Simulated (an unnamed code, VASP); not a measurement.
**In in VASP and in the unnamed code**

```
CELL_PARAMETERS angstrom
-1.61456 1.61456 2.45710
1.61456 -1.61456 2.45710
1.61456 1.61456 -2.45710
ATOMIC_POSITIONS crystal
In 0.00000 0.00000 0.00000
```

Alike in both runs: task single point; functional PBE0; k mesh 6 × 6 × 6; occupations fermi-dirac, width 0.05 eV; no spin polarisation.

|  | VASP | unnamed code |
| --- | --- | --- |
| version | VASP 6.6.1 | unnamed code |
| potentials or method | VASP PAW PBE potentials, release 64 (In_d) | unnamed-code PAW |
| plane-wave cutoff (eV) | 400 | 420 |
| valence electrons in the cell | 13 | 13 |

```tsv
	VASP	unnamed code	unnamed code less VASP
gap on the k mesh at the Fermi level (eV)	none	none	-
pressure (GPa)	-0.2	0.5	+0.66
traceless stress, the component that is largest in VASP (GPa)	-3.07	-3.15	-0.082
```

A gap of «none» marks a metal or a gap that the smearing closes. The functional is the same, so the differences come from potentials, cutoffs and numerics.

The k mesh is coarse, so the values compare programs but aren't converged.

Cost of the runs:

|  | VASP | unnamed code |
| --- | --- | --- |
| wall time | not given | 27 s |
| run on | 1 core | 2 threads |
| processor | virtual AMD Turin | Intel Xeon at 2.7 GHz |
| launch command | `mpirun -np 1 vasp_std > vasp.out` | `dft run input.yaml --threads 2 --pin off --max-ram 5632MiB --backend cpu --events-out ev --progress --plain --runs-dir out` |

Each time is that of a single run on a shared host, so it is rough. A run may also have computed things that aren't shown. The unnamed code was a development build. These times show the scale of the cost.
